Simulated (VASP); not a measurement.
# Hg (P6/mmm) in VASP: further runs

Hg is run at these levels: r2SCAN; tasks: single point, relaxation of cell and atoms.

Program: VASP 6.6.1. These are calculated values, not measurements. Logs are shortened: lines on timing, memory, paths and dates and some standing lists are left out, and cuts for length are marked.

## (1) The cell of the first run

The structure is hexagonal, space group P6/mmm (No. 191). Conventional cell: a = 5.515 Å, b = 5.515 Å, c = 3.064 Å, α = 90.00°, β = 90.00°, γ = 120.00°. Hg (site symmetry -6m2) has 11 Hg at 3.06 to 3.53 Å within 4.0 Å. Hg (site symmetry 6/mmm) has 14 Hg at 3.06 to 3.53 Å within 4.0 Å.

## (2) Single point, r2SCAN

File POSCAR:

```
Hg
1.0
    5.5147742047      0.0000000029      0.0000000000
   -2.7573871049      4.7759345559      0.0000000000
    0.0000000000      0.0000000000      3.0641455716
Hg
3
Direct
    0.3333333333      0.6666666667      0.5000000000
    0.6666666667      0.3333333333      0.5000000000
    0.0000000000      0.0000000000      0.0000000000
```

File INCAR.step1:

```
PREC     = Accurate       # precision mode
ENCUT    = 520            # plane-wave cutoff, eV
ISMEAR   = -1             # smearing method
SIGMA    = 0.1            # smearing width, eV
LREAL    = F              # projectors in reciprocal space
LASPH    = T              # aspherical terms in the spheres
NELM     = 80             # most SCF steps
NBANDS   = 25             # bands
GGA      = PE             # functional
ALGO     = Normal         # electronic algorithm
EDIFF    = 1E-4           # SCF threshold, eV
LWAVE    = T              # write WAVECAR
LCHARG   = F              # write CHGCAR
```

File INCAR.step2:

```
PREC     = Accurate       # precision mode
ENCUT    = 520            # plane-wave cutoff, eV
EDIFF    = 1E-7           # SCF threshold, eV
ISMEAR   = -1             # smearing method
SIGMA    = 0.1            # smearing width, eV
LREAL    = F              # projectors in reciprocal space
LASPH    = T              # aspherical terms in the spheres
NELM     = 80             # most SCF steps
ALGO     = Normal         # electronic algorithm
ISIF     = 2              # what is computed and relaxed
LWAVE    = F              # write WAVECAR
LCHARG   = F              # write CHGCAR
METAGGA  = R2SCAN         # meta-GGA
LMIXTAU  = T            
NBANDS   = 25             # bands
ISTART   = 1
```

File KPOINTS:

```
regular mesh
0
Gamma
  4 4 6
```

Potentials or basis: VASP PAW PBE potentials, release 64 (Hg).

Run with:

```bash
> cat potpaw_PBE.64/Hg/POTCAR > POTCAR
> cp INCAR.step1 INCAR
> mpirun -np 1 vasp_std > vasp.out
> cp INCAR.step2 INCAR
> mpirun -np 1 vasp_std > vasp.out
```

OUTCAR:

```text
PREC = Accurate
   ENCUT = 520
   EDIFF = 1E-7
   ISMEAR = -1
   LREAL = F
   LASPH = T
   NELM = 80
   ISIF = 2
   METAGGA = R2SCAN
   ISTART = 1

 ion  position               nearest neighbor table
   1  0.333  0.667  0.500-   2 3.18   2 3.18   2 3.18   3 3.53   3 3.53   3 3.53   3 3.53   3 3.53
                             3 3.53
   2  0.667  0.333  0.500-   1 3.18   1 3.18   1 3.18   3 3.53   3 3.53   3 3.53   3 3.53   3 3.53
                             3 3.53
   3  0.000  0.000  0.000-   1 3.53   2 3.53   1 3.53   2 3.53   1 3.53   1 3.53   2 3.53   2 3.53
                             2 3.53   2 3.53   1 3.53   1 3.53

  LATTYP: Found a hexagonal cell.
 ALAT       =     5.5147742047
 C/A-ratio  =     0.5556248466

  Lattice vectors:

 A1 = (   5.5147742047,   0.0000000029,   0.0000000000)
 A2 = (  -2.7573871049,   4.7759345559,   0.0000000000)
 A3 = (   0.0000000000,   0.0000000000,   3.0641455716)

Analysis of symmetry for initial positions (statically):
=====================================================================
 Subroutine PRICEL returns:
 Original cell was already a primitive cell.

 Routine SETGRP: Setting up the symmetry group for a
 hexagonal supercell.

 Subroutine GETGRP returns: Found 24 space group operations
 (whereof 24 operations were pure point group operations)
 out of a pool of 24 trial point group operations.

The static configuration has the point symmetry D_6h.

Analysis of symmetry for dynamics (positions and initial velocities):
=====================================================================
 Subroutine PRICEL returns:
 Original cell was already a primitive cell.

 Routine SETGRP: Setting up the symmetry group for a
 hexagonal supercell.

 Subroutine GETGRP returns: Found 24 space group operations
 (whereof 24 operations were pure point group operations)
 out of a pool of 24 trial point group operations.

The dynamic configuration has the point symmetry D_6h.

 Subroutine INISYM returns: Found 24 space group operations
 (whereof 24 operations are pure point group operations),
 and found     1 'primitive' translations

----------------------------------------------------------------------------------------

                                     Primitive cell
[... 77 lines left out ...]
   ICHARG =      0    charge: 1-file 2-atom 10-const
   ISPIN  =      1    spin polarized calculation?
   LNONCOLLINEAR =      F non collinear calculations
   LSORBIT =      F    spin-orbit coupling
   LASPH  =      T    aspherical Exc in radial PAW
   ENCUT  =  520.0 eV  38.22 Ry    6.18 a.u.  10.25 10.25  5.70*2*pi/ulx,y,z
   NELM   =     80;   NELMIN=  2; NELMDL=  0     # of ELM steps
   EDIFF  = 0.1E-06   stopping-criterion for ELM
   LREAL  =      F    real-space projection
   EDIFFG = 0.1E-05   stopping-criterion for IOM
   NSW    =      0    number of steps for IOM
   IBRION =     -1    ionic relax: 0-MD 1-quasi-New 2-CG
   NFREE  =      0    steps in history (QN), initial steepest desc. (CG)
   ISIF   =      2    stress and relaxation
   ISYM   =      2    0-nonsym 1-usesym 2-fastsym
   POTIM  = 0.5000    time-step for ionic-motion
   TEBEG  =    0.0;   TEEND  =   0.0 temperature during run
   PSTRESS=    0.0 pullay stress
   NELECT =      36.0000    total number of electrons
   NUPDOWN=      -1.0000    fix difference up-down
   EMIN   =  10.00;   EMAX   =-10.00  energy-range for DOS
   EFERMI =   0.00;   METHOD = LEGACY
   ISMEAR =    -1;   SIGMA  =   0.10  broadening in eV -4-tet -1-fermi 0-gaus
   EFERMI_NEDOS =   21; number of points for ismear=-14 and -15
   IALGO  =     38    algorithm
   IMIX   =      4    mixing-type and parameters
     AMIX     =   0.40;   BMIX     =  1.00
     AMIX_MAG =   1.60;   BMIX_MAG =  1.00
  volume/ion in A,a.u.               =      26.90       181.54
  Fermi-wavevector in a.u.,A,eV,Ry     =   1.250865  2.363792 21.288542  1.564664
  Thomas-Fermi vector in A             =   2.384839
   LORBIT       =      0    0 simple, 1 ext, 2 COOP (PROOUT), +10 PAW based schemes
   METAGGA = R2SCAN    functional components
   LHFCALC =     F    Hartree Fock is set to
   AEXX    =    0.0000 exact exchange contribution
   IVDW    =     0    specifies the selected vdW correction
   LEPSILON=     F    determine dielectric tensor
   LRPA    =     F    only Hartree local field effects (RPA)
 non-spin polarized calculation
  energy-cutoff  :      520.00
  volume of cell :       80.70
 maximum number of plane-waves:      2196
 NGX is ok and might be reduce to    42

 number of electron      36.0000003 magnetization

 Free energy of the ion-electron system (eV)
  ---------------------------------------------------
  ext. energy  EPLUGINS =         0.00000000
  ---------------------------------------------------
  free energy    TOTEN  =      -148.08350583 eV

  energy without entropy =     -148.05469061  energy(sigma->0) =     -148.06909822

 E-fermi :   1.5387     XC(G=0): -10.6836

 val. band max:        1.5328718555   @ k =   0.2500   0.0000   0.0000
 cond. band min:       1.5535080073   @ k =   0.5000   0.0000   0.1667
 fundamental gap:      0.0206361518
 Fermi energy:         1.5387386288

 k-point     1 :       0.0000    0.0000    0.0000
  band No.  band energies     occupation
      1      -6.6224      2.00000
      2      -6.3040      2.00000
      3      -5.9862      2.00000
      4      -5.7352      2.00000
      5      -5.3577      2.00000
      6      -5.3577      2.00000
[... 437 lines left out ...]
     24       8.6612      0.00000
     25       9.8397      0.00000

------------------------ aborting loop because EDIFF is reached ----------------------------------------

  FORCE on cell =-STRESS in cart. coord.  units (eV):
  Direction    XX          YY          ZZ          XY          YZ          ZX
  --------------------------------------------------------------------------------------
  -------------------------------------------------------------------------------------
  Total        0.0988139      0.0988139      0.1896851     -0.0000000     -0.0000000      0.0000000
  in kB        1.9617022      1.9617022      3.7657217     -0.0000000     -0.0000000      0.0000000
  external PRESSURE =       2.5630420 kB  Pullay stress =       0.0000000 kB

 VOLUME and BASIS-vectors are now :
 -----------------------------------------------------------------------------
  energy-cutoff  :      520.00
  volume of cell :       80.70
      direct lattice vectors                 reciprocal lattice vectors
     5.514774205  0.000000003  0.000000000     0.181331087  0.104691552  0.000000000
    -2.757387105  4.775934556  0.000000000    -0.000000000  0.209383104  0.000000000
     0.000000000  0.000000000  3.064145572     0.000000000  0.000000000  0.326355252

 POSITION                                       TOTAL-FORCE (eV/Angst)
 -----------------------------------------------------------------------------------
     -0.00000      3.18396      1.53207        -0.000000     -0.000000     -0.000000
      2.75739      1.59198      1.53207         0.000000      0.000000      0.000000
      0.00000      0.00000      0.00000         0.000000      0.000000      0.000000
 -----------------------------------------------------------------------------------
    total drift:                               -0.000000      0.000000     -0.000000

  FREE ENERGIE OF THE ION-ELECTRON SYSTEM (eV)
  ---------------------------------------------------
  free  energy   TOTEN  =      -148.0835058293 eV

  energy  without entropy=     -148.0546906145  energy(sigma->0) =     -148.06909822
```

It took 2.1 min on 1 thread of Intel Xeon 8481C, shared host; peak memory 0.21 GiB.

What came out:

* Free energy: -148.0835 eV
* Pressure: 0.3 GPa
* Band gap on the k mesh: zero (bands 18 and 19 overlap by 3.27 eV)

Stress tensor (GPa, compression positive):
```
0.20 0.00 0.00
0.00 0.20 0.00
0.00 0.00 0.38
```

Caveat: the PAW data sets were made with another functional, which shifts forces and pressure a little; spin-orbit coupling is left out, which moves the levels of the heavy elements.

## (3) Single point, r2SCAN

POSCAR is that of step 2.

File INCAR.step1:

```
SYSTEM = Hg
ALGO = Normal
EDIFF = 1E-4
ENCUT = 520
GGA = PE
ISMEAR = -1
LASPH = .True.
LCHARG = .False.
LREAL = .False.
LWAVE = .True.
NBANDS = 25
NELM = 80
PREC = Accurate
SIGMA = 0.1
```

File INCAR.step2:

```
SYSTEM = Hg
ALGO = Normal
EDIFF = 1E-6
ENCUT = 520
ISIF = 2
ISMEAR = -1
ISTART = 1
LASPH = .True.
LCHARG = .False.
LMIXTAU = .True.
LREAL = .False.
LWAVE = .False.
METAGGA = R2SCAN
NBANDS = 25
NELM = 80
PREC = Accurate
SIGMA = 0.1
```

File KPOINTS:

```
k-points
0
Gamma
  6 6 8
  0 0 0
```

Potentials or basis: VASP PAW PBE potentials, release 64 (Hg).

Run with:

```bash
> cat potpaw_PBE.64/Hg/POTCAR > POTCAR
> cp INCAR.step1 INCAR
> mpirun -np 1 vasp_std > vasp.out
> cp INCAR.step2 INCAR
> mpirun -np 1 vasp_std > vasp.out
```

OUTCAR:

```text
SYSTEM = Hg
   EDIFF = 1E-6
   ENCUT = 520
   ISIF = 2
   ISMEAR = -1
   ISTART = 1
   LASPH = .True.
   LREAL = .False.
   METAGGA = R2SCAN
   NELM = 80
   PREC = Accurate

 ion  position               nearest neighbor table
   1  0.333  0.667  0.500-   2 3.18   2 3.18   2 3.18   3 3.53   3 3.53   3 3.53   3 3.53   3 3.53
                             3 3.53
   2  0.667  0.333  0.500-   1 3.18   1 3.18   1 3.18   3 3.53   3 3.53   3 3.53   3 3.53   3 3.53
                             3 3.53
   3  0.000  0.000  0.000-   1 3.53   2 3.53   1 3.53   2 3.53   1 3.53   1 3.53   2 3.53   2 3.53
                             2 3.53   2 3.53   1 3.53   1 3.53

  LATTYP: Found a hexagonal cell.
 ALAT       =     5.5147742047
 C/A-ratio  =     0.5556248466

  Lattice vectors:

 A1 = (   5.5147742047,   0.0000000029,   0.0000000000)
 A2 = (  -2.7573871049,   4.7759345559,   0.0000000000)
 A3 = (   0.0000000000,   0.0000000000,   3.0641455716)

Analysis of symmetry for initial positions (statically):
=====================================================================
 Subroutine PRICEL returns:
 Original cell was already a primitive cell.

 Routine SETGRP: Setting up the symmetry group for a
 hexagonal supercell.
[... 168 lines left out ...]

 E-fermi :   1.6232     XC(G=0): -10.6854

 val. band max:        1.6213175900   @ k =   0.5000   0.0000   0.5000
 cond. band min:       1.6466625629   @ k =   0.1667   0.0000   0.3750
 fundamental gap:      0.0253449729
 Fermi energy:         1.6232286862

 k-point     1 :       0.0000    0.0000    0.0000
  band No.  band energies     occupation
      1      -6.6238      2.00000
      2      -6.3093      2.00000
      3      -5.9938      2.00000
      4      -5.7380      2.00000
      5      -5.3614      2.00000
      6      -5.3614      2.00000
[... 661 lines left out ...]
     24       8.2505      0.00000
     25      10.8457      0.00000

 [... further k-points ...]

------------------------ aborting loop because EDIFF is reached ----------------------------------------

  FORCE on cell =-STRESS in cart. coord.  units (eV):
  Direction    XX          YY          ZZ          XY          YZ          ZX
  --------------------------------------------------------------------------------------
  -------------------------------------------------------------------------------------
  Total       -0.1141469     -0.1141469      0.3085848      0.0000000     -0.0000000     -0.0000000
  in kB       -2.2661010     -2.2661010      6.1261786      0.0000000     -0.0000000     -0.0000000
  external PRESSURE =       0.5313256 kB  Pullay stress =       0.0000000 kB

 VOLUME and BASIS-vectors are now :
 -----------------------------------------------------------------------------
  energy-cutoff  :      520.00
  volume of cell :       80.70
      direct lattice vectors                 reciprocal lattice vectors
     5.514774205  0.000000003  0.000000000     0.181331087  0.104691552  0.000000000
    -2.757387105  4.775934556  0.000000000    -0.000000000  0.209383104  0.000000000
     0.000000000  0.000000000  3.064145572     0.000000000  0.000000000  0.326355252

 POSITION                                       TOTAL-FORCE (eV/Angst)
 -----------------------------------------------------------------------------------
     -0.00000      3.18396      1.53207        -0.000000     -0.000000      0.000000
      2.75739      1.59198      1.53207         0.000000      0.000000     -0.000000
      0.00000      0.00000      0.00000         0.000000     -0.000000      0.000000
 -----------------------------------------------------------------------------------
    total drift:                               -0.000000      0.000000     -0.000000

  FREE ENERGIE OF THE ION-ELECTRON SYSTEM (eV)
  ---------------------------------------------------
  free  energy   TOTEN  =      -148.0989517590 eV

  energy  without entropy=     -148.0801698859  energy(sigma->0) =     -148.08956082
```

OUTCAR.step1:

```text
SYSTEM = Hg
   EDIFF = 1E-4
   ENCUT = 520
   GGA = PE
   ISMEAR = -1
   LASPH = .True.
   LREAL = .False.
   NELM = 80
[... 898 lines left out ...]
     -0.00000      3.18396      1.53207         0.000000     -0.000000      0.000000
      2.75739      1.59198      1.53207        -0.000000      0.000000     -0.000000
      0.00000      0.00000      0.00000        -0.000000      0.000000      0.000000
 -----------------------------------------------------------------------------------
    total drift:                               -0.000000      0.000000     -0.000000

  FREE ENERGIE OF THE ION-ELECTRON SYSTEM (eV)
  ---------------------------------------------------
  free  energy   TOTEN  =        -0.5200869049 eV

  energy  without entropy=       -0.5017951251  energy(sigma->0) =       -0.51094101
```

Wall time 3.3 min (1 thread of Intel Xeon 8481C, shared host); peak memory 0.23 GiB.

Results:

| Property | Result |
| --- | --- |
| Free energy | -148.0990 eV |
| Pressure | 0.1 GPa |
| Band gap on the k mesh | zero (bands 18 and 19 overlap by 3.27 eV) |

Levels at points of the mesh, in eV from the Fermi level:
| k point | band 15 | band 16 | band 17 | band 18 | band 19 | band 20 | band 21 | band 22 |
| --- | --- | --- | --- | --- | --- | --- | --- | --- |
| (0.00, 0.00, 0.00) | -5.99 | -5.99 | -1.71 | -1.42 | 1.84 | 1.84 | 1.92 | 1.92 |
| (0.50, 0.00, 0.00) | -6.04 | -5.63 | -5.52 | -2.12 | -0.89 | 5.61 | 5.62 | 7.77 |
| (0.00, 0.00, 0.50) | -5.65 | -2.75 | -2.26 | 2.39 | 3.13 | 3.38 | 3.68 | 4.55 |
| (0.50, 0.00, 0.50) | -5.83 | -1.27 | -1.23 | -0.64 | 0.00 | 2.22 | 2.59 | 3.75 |

Caveat: the PAW data sets were made with another functional, which shifts forces and pressure a little; spin-orbit coupling is left out, which moves the levels of the heavy elements.

## (4) Relaxation of cell and atoms, r2SCAN

This run uses another cell than the first one, of 27.48 Å³/atom.

File POSCAR:

```
Hg
1.0
    5.4666964300      0.0000000000      0.0000000000
   -2.7333482200      4.7342979900      0.0000000000
    0.0000000000      0.0000000000      3.1852178100
Hg
3
Direct
    0.3333333300      0.6666666700      0.5000000000
    0.6666666700      0.3333333300      0.5000000000
    0.0000000000      0.0000000000      0.0000000000
```

File INCAR.step1:

```
PREC = Accurate
ENCUT = 600
ISMEAR = -1
SIGMA = 0.1
LREAL = F
LASPH = T
NELM = 100
GGA = PE
ALGO = Normal
EDIFF = 1E-4
LWAVE = T
LCHARG = F
```

File INCAR.step2:

```
PREC = Accurate
ENCUT = 600
EDIFF = 1E-6
ISMEAR = -1
SIGMA = 0.1
LREAL = F
LASPH = T
NELM = 100
ALGO = Normal
ISIF = 3
LWAVE = F
LCHARG = F
METAGGA = R2SCAN
LMIXTAU = T
IBRION = 2
NSW = 60
EDIFFG = -0.01
ISTART = 1
```

File KPOINTS:

```
Automatic mesh
0
Gamma
  4 4 6
```

Run with:

```bash
> cat potpaw_PBE.64/Hg/POTCAR > POTCAR
> cp INCAR.step1 INCAR
> mpirun -np 1 vasp_std > vasp.out
> cp INCAR.step2 INCAR
> mpirun -np 1 vasp_std > vasp.out
```

Wall time 6.1 min (1 thread of Intel Xeon 8481C, shared host); peak memory 0.27 GiB.

It converged, with:

| Property | Result |
| --- | --- |
| Free energy | -148.0855 eV |
| Relaxed volume | 27.37 Å³/atom |
| Relaxed cell | a = 5.527 Å, b = 5.527 Å, c = 3.105 Å, α = 90.00°, β = 90.00°, γ = 120.00° |
| Space group after relaxing (to 0.1 Å) | P6/mmm (No. 191) |
| Energy gained by relaxing | 2.4 meV/atom |
| Ionic steps | 4 |
| Pressure after relaxing | 0.0 GPa |
| Band gap on the k mesh | zero (bands 18 and 19 overlap by 3.03 eV) |

Step by step:
```csv
step,energy change (eV),largest force (eV/Å),pressure (GPa),volume (Å³)
1,0.0000,0.0000,-0.06,82.44
2,-0.0030,0.0000,-0.04,82.32
3,-0.0071,0.0000,0.06,81.95
4,-0.0071,0.0000,0.00,82.12
```

Final structure:
```
CELL_PARAMETERS angstrom
5.52671 0.00000 0.00000
-2.76336 4.78627 0.00000
0.00000 0.00000 3.10459
ATOMIC_POSITIONS crystal
Hg 0.33333 0.66667 0.50000
Hg 0.66667 0.33333 0.50000
Hg 0.00000 0.00000 0.00000
```

Levels at points of the mesh, in eV from the Fermi level:
```tsv
k point	band 14	band 15	band 16	band 17	band 18	band 19	band 20	band 21	band 22
(0.00, 0.00, 0.00)	-6.31	-5.93	-5.93	-1.63	-1.33	1.94	1.94	2.02	2.02
(0.50, 0.00, 0.00)	-6.00	-5.97	-5.52	-5.41	-2.04	-0.75	5.68	5.69	7.83
(0.00, 0.00, 0.50)	-6.07	-5.62	-2.81	-2.27	2.28	3.12	3.42	3.77	4.55
(0.50, 0.00, 0.50)	-5.80	-5.78	-1.35	-1.24	-0.71	0.08	2.22	2.66	3.74
```

Caveat: the PAW data sets were made with another functional, which shifts forces and pressure a little; spin-orbit coupling is left out, which moves the levels of the heavy elements.

## (5) Summary

```csv
task,cell,k mesh,cutoff (eV),gap on the mesh (eV),pressure (GPa)
single point,"a = 5.515, b = 5.515, c = 3.064 Å, angles 90.0, 90.0, 120.0°, 3 atoms",4 × 4 × 6,520,none,0.3
single point,"a = 5.515, b = 5.515, c = 3.064 Å, angles 90.0, 90.0, 120.0°, 3 atoms",6 × 6 × 8,520,none,0.1
relaxation of cell and atoms,"relaxed from a = 5.467, b = 5.467, c = 3.185 Å, angles 90.0, 90.0, 120.0°, 3 atoms",4 × 4 × 6,600,none,0.0
```

Alike in all rows: level r2SCAN; potentials or basis VASP PAW PBE potentials, release 64 (Hg); no spin polarisation; smearing fermi-dirac 0.1 eV.

Caveats: the PAW data sets were made with another functional, which shifts forces and pressure a little; spin-orbit coupling is left out, which moves the levels of the heavy elements.

Absolute energies hang on the potentials; compare differences alone.

The gap in the log of VASP goes by the Fermi energy; the results here count the filled bands.